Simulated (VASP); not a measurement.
# TaMn2N3 (P6/mmm) in VASP: single point with PBE

Aim: the single point of TaMn2N3 with PBE.

Everything below comes from runs of VASP 6.6.1. Logs are shortened: lines on timing, memory, paths and dates and some standing lists are left out, and cuts for length are marked.

## 1. The cell of the first run

The structure is hexagonal, space group P6/mmm (No. 191). Conventional cell: a = 4.812 Å, b = 4.812 Å, c = 2.756 Å, α = 90.00°, β = 90.00°, γ = 120.00°. Within 3.2 Å of Ta (site symmetry 6/mmm) lie 6 N at 2.41 Å and 2 Ta at 2.76 Å and 12 Mn at 3.10 Å. Within 2.6 Å of Mn (site symmetry -6m2) lie 6 N at 1.96 Å. Within 2.6 Å of N (site symmetry mmm) lie 4 Mn at 1.96 Å and 2 Ta at 2.41 Å and 4 N at 2.41 Å.

The cell was generated, and may not be a known phase.

## 2. Single point, PBE

File INCAR:

```
SYSTEM = TaMn2N3
  ALGO = Normal
  EDIFF = 1E-6
  ENCUT = 700
  GGA = PE
  GGA_COMPAT = .False.
  ISIF = 2
  ISMEAR = 0
  LASPH = .True.
  LCHARG = .True.
  LELF = .True.
  LREAL = .False.
  LVHAR = .True.
  LWAVE = .False.
  NBANDS = 38
  NELM = 120
  PREC = Accurate
  SIGMA = 0.1
```

File KPOINTS:

```
k-points
0
Gamma
  6 6 6
  0 0 0
```

File POSCAR:

```
TaMn2N3
1.0
    4.8119011461      0.0000000000      0.0000000000
   -2.4059505731      4.1672286331      0.0000000000
    0.0000000000      0.0000000000      2.7560900361
Ta Mn N
1 2 3
Direct
    0.0000000000      0.0000000000      0.0000000000
    0.3333333333      0.6666666667      0.5000000000
    0.6666666667      0.3333333333      0.5000000000
    0.5000000000      0.0000000000      0.0000000000
    0.0000000000      0.5000000000      0.0000000000
    0.5000000000      0.5000000000      0.0000000000
```

Potentials or basis: VASP PAW PBE potentials, release 64 (Ta_sv_GW, Mn_sv, N).

Run with:

```
$ cat potpaw_PBE.64/Ta_sv_GW/POTCAR potpaw_PBE.64/Mn_sv/POTCAR potpaw_PBE.64/N/POTCAR > POTCAR
$ mpirun -np 1 vasp_std > vasp.out
```

OUTCAR:

```text
SYSTEM = TaMn2N3
   EDIFF = 1E-6
   ENCUT = 700
   GGA = PE
   ISIF = 2
   ISMEAR = 0
   LASPH = .True.
   LREAL = .False.
   NELM = 120
   PREC = Accurate

 ion  position               nearest neighbor table
   1  0.000  0.000  0.000-   4 2.41   4 2.41   6 2.41   6 2.41   5 2.41   5 2.41
   2  0.333  0.667  0.500-   5 1.96   5 1.96   4 1.96   4 1.96   6 1.96   6 1.96   3 2.78   3 2.78
                             3 2.78
   3  0.667  0.333  0.500-   5 1.96   5 1.96   4 1.96   4 1.96   6 1.96   6 1.96   2 2.78   2 2.78
                             2 2.78
   4  0.500  0.000  0.000-   2 1.96   3 1.96   2 1.96   3 1.96   1 2.41   1 2.41
   5  0.000  0.500  0.000-   2 1.96   3 1.96   2 1.96   3 1.96   1 2.41   1 2.41
   6  0.500  0.500  0.000-   2 1.96   3 1.96   2 1.96   3 1.96   1 2.41   1 2.41

  LATTYP: Found a hexagonal cell.
 ALAT       =     4.8119011461
 C/A-ratio  =     0.5727653068

  Lattice vectors:

 A1 = (   4.8119011461,   0.0000000000,   0.0000000000)
 A2 = (  -2.4059505731,   4.1672286331,   0.0000000000)
 A3 = (   0.0000000000,   0.0000000000,   2.7560900361)

Analysis of symmetry for initial positions (statically):
=====================================================================
 Subroutine PRICEL returns:
 Original cell was already a primitive cell.

 Routine SETGRP: Setting up the symmetry group for a
 hexagonal supercell.

 Subroutine GETGRP returns: Found 24 space group operations
 (whereof 24 operations were pure point group operations)
 out of a pool of 24 trial point group operations.

The static configuration has the point symmetry D_6h.

Analysis of symmetry for dynamics (positions and initial velocities):
=====================================================================
 Subroutine PRICEL returns:
 Original cell was already a primitive cell.

 Routine SETGRP: Setting up the symmetry group for a
 hexagonal supercell.

 Subroutine GETGRP returns: Found 24 space group operations
 (whereof 24 operations were pure point group operations)
 out of a pool of 24 trial point group operations.

The dynamic configuration has the point symmetry D_6h.

 Subroutine INISYM returns: Found 24 space group operations
 (whereof 24 operations are pure point group operations),
 and found     1 'primitive' translations

----------------------------------------------------------------------------------------

                                     Primitive cell

  volume of cell :      55.2659

  direct lattice vectors                    reciprocal lattice vectors
     4.811901146  0.000000000  0.000000000     0.207818068  0.119983818  0.000000000
    -2.405950573  4.167228633  0.000000000     0.000000000  0.239967635  0.000000000
     0.000000000  0.000000000  2.756090036     0.000000000  0.000000000  0.362832849

  length of vectors
     4.811901146  4.811901146  2.756090036     0.239967635  0.239967635  0.362832849

  position of ions in fractional coordinates (direct lattice)
     0.000000000  0.000000000  0.000000000
     0.333333333  0.666666667  0.500000000
     0.666666667  0.333333333  0.500000000
     0.500000000  0.000000000  0.000000000
     0.000000000  0.500000000  0.000000000
     0.500000000  0.500000000  0.000000000

  ion indices of the primitive-cell ions
   primitive index   ion index
                 1           1
                 2           2
                 3           3
                 4           4
                 5           5
                 6           6

----------------------------------------------------------------------------------------

 KPOINTS: k-points

Automatic generation of k-mesh.
 Grid dimensions read from file:
 generate k-points for:    6    6    6

 Generating k-lattice:

  Cartesian coordinates                     Fractional coordinates (reciprocal lattice)
     0.034636345  0.019997303  0.000000000     0.166666667  0.000000000  0.000000000
     0.000000000  0.039994606  0.000000000     0.000000000  0.166666667  0.000000000
     0.000000000  0.000000000  0.060472142     0.000000000  0.000000000  0.166666667

  Length of vectors
     0.039994606  0.039994606  0.060472142

  Shift w.r.t. Gamma in fractional coordinates (k-lattice)
     0.000000000  0.000000000  0.000000000

 Subroutine IBZKPT returns following result:
 ===========================================

 Found     28 irreducible k-points:

 Following reciprocal coordinates:
            Coordinates               Weight
  0.000000  0.000000  0.000000      1.000000
  0.166667 -0.000000  0.000000      6.000000
  0.333333 -0.000000  0.000000      6.000000
  0.500000 -0.000000  0.000000      3.000000
  0.166667  0.166667  0.000000      6.000000
  0.333333  0.166667  0.000000     12.000000
[... 16 lines left out ...]
  0.166667 -0.000000  0.500000      6.000000
  0.333333 -0.000000  0.500000      6.000000
 [... further k-points ...]
   k-points           NKPTS =     28   k-points in BZ     NKDIM =     28   number of bands    NBANDS=     38
   number of dos      NEDOS =    301   number of ions     NIONS =      6
   total plane-waves  NPLWV =  42336
   dimension x,y,z NGX =    42 NGY =   42 NGZ =   24
   dimension x,y,z NGXF=    84 NGYF=   84 NGZF=   48
   ions per type =               1   2   3
   NGX,Y,Z   is equivalent  to a cutoff of  14.51, 14.51, 14.48 a.u.
   NGXF,Y,Z  is equivalent  to a cutoff of  29.02, 29.02, 28.95 a.u.
 SYSTEM =  TaMn2N3
   PREC   = accura    normal or accurate (medium, high low for compatibility)
   ISTART =      0    job   : 0-new  1-cont  2-samecut
   ICHARG =      2    charge: 1-file 2-atom 10-const
   ISPIN  =      1    spin polarized calculation?
   LNONCOLLINEAR =      F non collinear calculations
   LSORBIT =      F    spin-orbit coupling
   LASPH  =      T    aspherical Exc in radial PAW
   ENCUT  =  700.0 eV  51.45 Ry    7.17 a.u.  10.38 10.38  5.95*2*pi/ulx,y,z
   NELM   =    120;   NELMIN=  2; NELMDL= -5     # of ELM steps
   EDIFF  = 0.1E-05   stopping-criterion for ELM
   LREAL  =      F    real-space projection
[... 7 lines left out ...]
   TEBEG  =    0.0;   TEEND  =   0.0 temperature during run
   PSTRESS=    0.0 pullay stress
   NELECT =      58.0000    total number of electrons
   NUPDOWN=      -1.0000    fix difference up-down
   EMIN   =  10.00;   EMAX   =-10.00  energy-range for DOS
   EFERMI =   0.00;   METHOD = LEGACY
   ISMEAR =     0;   SIGMA  =   0.10  broadening in eV -4-tet -1-fermi 0-gaus
   EFERMI_NEDOS =   21; number of points for ismear=-14 and -15
   IALGO  =     38    algorithm
   IMIX   =      4    mixing-type and parameters
     AMIX     =   0.40;   BMIX     =  1.00
     AMIX_MAG =   1.60;   BMIX_MAG =  1.00
  volume/ion in A,a.u.               =       9.21        62.16
  Fermi-wavevector in a.u.,A,eV,Ry     =   1.663662  3.143865 37.657801  2.767770
  Thomas-Fermi vector in A             =   2.750340
   LORBIT       =      0    0 simple, 1 ext, 2 COOP (PROOUT), +10 PAW based schemes
   GGA     = PE    functional components
   LHFCALC =     F    Hartree Fock is set to
   AEXX    =    0.0000 exact exchange contribution
   IVDW    =     0    specifies the selected vdW correction
   LEPSILON=     F    determine dielectric tensor
   LRPA    =     F    only Hartree local field effects (RPA)
 non-spin polarized calculation
 Gauss-broadening in eV      SIGMA  =   0.10
  energy-cutoff  :      700.00
  volume of cell :       55.27
 maximum number of plane-waves:      2364
 NGX is ok and might be reduce to    42
   NGX = 21   NGY = 21   NGZ = 11

 number of electron      57.9999988 magnetization

 Free energy of the ion-electron system (eV)
  ---------------------------------------------------
  ext. energy  EPLUGINS =         0.00000000
  ---------------------------------------------------
  free energy    TOTEN  =       -56.84639987 eV

  energy without entropy =      -56.80866757  energy(sigma->0) =      -56.82753372

 E-fermi :  12.6664     XC(G=0): -13.7446

 val. band max:       12.6656285978   @ k =   0.3333   0.3333   0.3333
 cond. band min:      12.6671484246   @ k =   0.1667   0.1667   0.5000
 fundamental gap:      0.0015198268
 Fermi energy:        12.6664439568

 k-point     1 :       0.0000    0.0000    0.0000
  band No.  band energies     occupation
      1     -67.2818      2.00000
      2     -67.2606      2.00000
      3     -56.4553      2.00000
      4     -36.1853      2.00000
      5     -36.1558      2.00000
      6     -36.0268      2.00000
[... 30 lines left out ...]
     37      15.5949      0.00000
     38      15.5950      0.00000

 k-point     2 :       0.1667   -0.0000    0.0000
  band No.  band energies     occupation
      1     -67.2805      2.00000
      2     -67.2619      2.00000
      3     -56.4553      2.00000
      4     -36.1835      2.00000
      5     -36.1575      2.00000
      6     -36.0288      2.00000
[... 30 lines left out ...]
     37      15.7623      0.00000
     38      16.3568      0.00000

 k-point     3 :       0.3333   -0.0000    0.0000
  band No.  band energies     occupation
      1     -67.2773      2.00000
      2     -67.2651      2.00000
      3     -56.4553      2.00000
      4     -36.1791      2.00000
      5     -36.1620      2.00000
      6     -36.0327      2.00000
[... 30 lines left out ...]
     37      16.1374      0.00000
     38      16.5394      0.00000

 k-point     4 :       0.5000   -0.0000    0.0000
  band No.  band energies     occupation
      1     -67.2747      2.00000
      2     -67.2677      2.00000
      3     -56.4553      2.00000
      4     -36.1754      2.00000
      5     -36.1656      2.00000
      6     -36.0345      2.00000
[... 30 lines left out ...]
     37      16.3074      0.00000
     38      16.5290      0.00000
[... 703 lines left out ...]
      4     -36.3720      2.00000
      5     -36.3323      2.00000
      6     -36.0011      2.00000
[... 30 lines left out ...]
     37      16.0567      0.00000
     38      17.1148      0.00000

 k-point    23 :       0.1667   -0.0000    0.5000
  band No.  band energies     occupation
      1     -67.2637      2.00000
      2     -67.2457      2.00000
      3     -56.3796      2.00000
      4     -36.3698      2.00000
      5     -36.3346      2.00000
      6     -36.0028      2.00000
[... 30 lines left out ...]
     37      16.4788      0.00000
     38      17.1299      0.00000

 k-point    24 :       0.3333   -0.0000    0.5000
  band No.  band energies     occupation
      1     -67.2606      2.00000
      2     -67.2488      2.00000
      3     -56.3796      2.00000
      4     -36.3639      2.00000
      5     -36.3407      2.00000
      6     -36.0061      2.00000
[... 30 lines left out ...]
     37      16.8697      0.00000
     38      17.4097      0.00000

 [... further k-points ...]
[... 5 lines left out ...]
  --------------------------------------------------------------------------------------
  -------------------------------------------------------------------------------------
  Total       -0.2235118     -0.2235118     -0.4022465      0.0000000     -0.0000000      0.0000000
  in kB       -6.4796814     -6.4796814    -11.6612578      0.0000000     -0.0000000      0.0000000
  external PRESSURE =      -8.2068735 kB  Pullay stress =       0.0000000 kB

 VOLUME and BASIS-vectors are now :
 -----------------------------------------------------------------------------
  energy-cutoff  :      700.00
  volume of cell :       55.27
      direct lattice vectors                 reciprocal lattice vectors
     4.811901146  0.000000000  0.000000000     0.207818068  0.119983818  0.000000000
    -2.405950573  4.167228633  0.000000000     0.000000000  0.239967635  0.000000000
     0.000000000  0.000000000  2.756090036     0.000000000  0.000000000  0.362832849

 POSITION                                       TOTAL-FORCE (eV/Angst)
 -----------------------------------------------------------------------------------
      0.00000      0.00000      0.00000        -0.000000      0.000000      0.000000
     -0.00000      2.77815      1.37805        -0.000000     -0.000000      0.000000
      2.40595      1.38908      1.37805         0.000000      0.000000      0.000000
      2.40595      0.00000      0.00000        -0.000000      0.000000      0.000000
     -1.20298      2.08361      0.00000        -0.000000      0.000000      0.000000
      1.20298      2.08361      0.00000        -0.000000      0.000000      0.000000
 -----------------------------------------------------------------------------------
    total drift:                                0.000000      0.000000     -0.000000

  FREE ENERGIE OF THE ION-ELECTRON SYSTEM (eV)
  ---------------------------------------------------
  free  energy   TOTEN  =       -56.8463998698 eV

  energy  without entropy=      -56.8086675734  energy(sigma->0) =      -56.82753372
```

It took 2.5 min on 1 thread of AMD EPYC 7R43 (Zen 3), shared host; peak memory 0.22 GiB.

Results:

* Free energy: -56.8464 eV
* Pressure: -0.8 GPa
* Band gap on the k mesh: zero (bands 29 and 30 overlap by 1.62 eV)

Stress tensor (GPa, compression positive):
```
-0.65  0.00  0.00
 0.00 -0.65  0.00
 0.00  0.00 -1.17
```

Caveat: the k points lie up to 0.38 Å⁻¹ apart, too coarse for converged energies and pressures of a metal; spin-orbit coupling is left out, which moves the levels of the heavy elements; the run has no spin polarisation.
